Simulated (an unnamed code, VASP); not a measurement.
**Two plane-wave programs on Si2C3**

INCAR

```
SYSTEM = Si2C3
  ALGO = Normal
  EDIFF = 1E-7
  EDIFFG = -0.04
  ENCUT = 600
  GGA = PE
  IBRION = 2
  ISIF = 3
  ISMEAR = 0
  LASPH = .True.
  LCHARG = .False.
  LREAL = .False.
  LWAVE = .False.
  NELM = 80
  NSW = 90
  PREC = Accurate
  SIGMA = 0.1
```

Contents of KPOINTS:

```
k-points
0
Gamma
  6 6 1
  0 0 0
```

POSCAR

```
Si2C3
1.0
    2.6739808600      0.0000000000      0.0000000000
   -1.3369904300      2.3157353600      0.0000000000
    0.0000000000      0.0000000000     22.2325084500
Si C
4 6
Direct
    0.6666666700      0.3333333300      0.8000000000
    0.6666666700      0.3333333300      0.0000000000
    0.6666666700      0.3333333300      0.2000000000
    0.3333333300      0.6666666700      0.5000000000
    0.6666666700      0.3333333300      0.4000000000
    0.6666666700      0.3333333300      0.6000000000
    0.3333333300      0.6666666700      0.7000000000
    0.3333333300      0.6666666700      0.9000000000
    0.3333333300      0.6666666700      0.1000000000
    0.3333333300      0.6666666700      0.3000000000
```

Input for the unnamed code:

```yaml
crystal:
  lattice:
    - [2.67398086, 0.0, 0.0]
    - [-1.33699043, 2.31573536, 0.0]
    - [0.0, 0.0, 22.23250845]
  atoms:
    - { symbol: Si, position: [0.66666667, 0.33333333, 0.8] }
    - { symbol: Si, position: [0.66666667, 0.33333333, 0.0] }
    - { symbol: Si, position: [0.66666667, 0.33333333, 0.2] }
    - { symbol: Si, position: [0.33333333, 0.66666667, 0.5] }
    - { symbol: C, position: [0.66666667, 0.33333333, 0.4] }
    - { symbol: C, position: [0.66666667, 0.33333333, 0.6] }
    - { symbol: C, position: [0.33333333, 0.66666667, 0.7] }
    - { symbol: C, position: [0.33333333, 0.66666667, 0.9] }
    - { symbol: C, position: [0.33333333, 0.66666667, 0.1] }
    - { symbol: C, position: [0.33333333, 0.66666667, 0.3] }
basis:
  ecutwfc: 420
kpoints:
  mp_grid: { grid: [6, 6, 1] }
hamiltonian:
  xc: pbe
scf:
  occupations: { method: gaussian, width: 0.1 }
  lower_state_search: "off"
output:
  forces: true
  stress: true
  eigenvalues: true
relax:
  adjacent_minimum: "off"
  f_tol: 0.04
  max_steps: 70
  cell: { stress_tol: 0.4 }
```

Alike in both runs: task relaxation of cell and atoms; functional PBE; k mesh 6 × 6 × 1; occupations gaussian, width 0.1 eV; no spin polarisation.

|  | VASP | unnamed code |
| --- | --- | --- |
| version | VASP 6.6.1 | unnamed code |
| potentials or method | VASP PAW PBE potentials, release 64 (Si, C) | scalar-relativistic, plane waves, PAW |
| plane-wave cutoff (eV) | 600 | 420 |
| valence electrons in the cell | 40 | 40 |

```tsv
	VASP	unnamed code	unnamed code less VASP
gap on the k mesh at the Fermi level, each at its own relaxed structure (eV)	none	none	-
relaxed volume (Å³/atom)	9.29	9.30	+0.014
relaxed length of the cell vector where the two differ most in proportion (Å)	14.024	14.037	+0.0131
```

A gap of «none» marks a metal or a gap that the smearing closes.

The k mesh is coarse, so the values compare programs but aren't converged. Noted on VASP's run: the volume moved by over 15 %.

Run times:

- unnamed code: 92 s of wall time on 1 thread of an Intel Xeon at 2.7 GHz, started by `dft run input.yaml --threads 1 --pin off --max-ram 2560MiB --backend cpu --events-out ev --progress --plain --runs-dir out`.

Each time is that of a single run on a host shared with other jobs, which can slow it. The unnamed code's time covers its whole relaxation, of 23 steps. The unnamed code was a development build. These times show the scale of the cost.
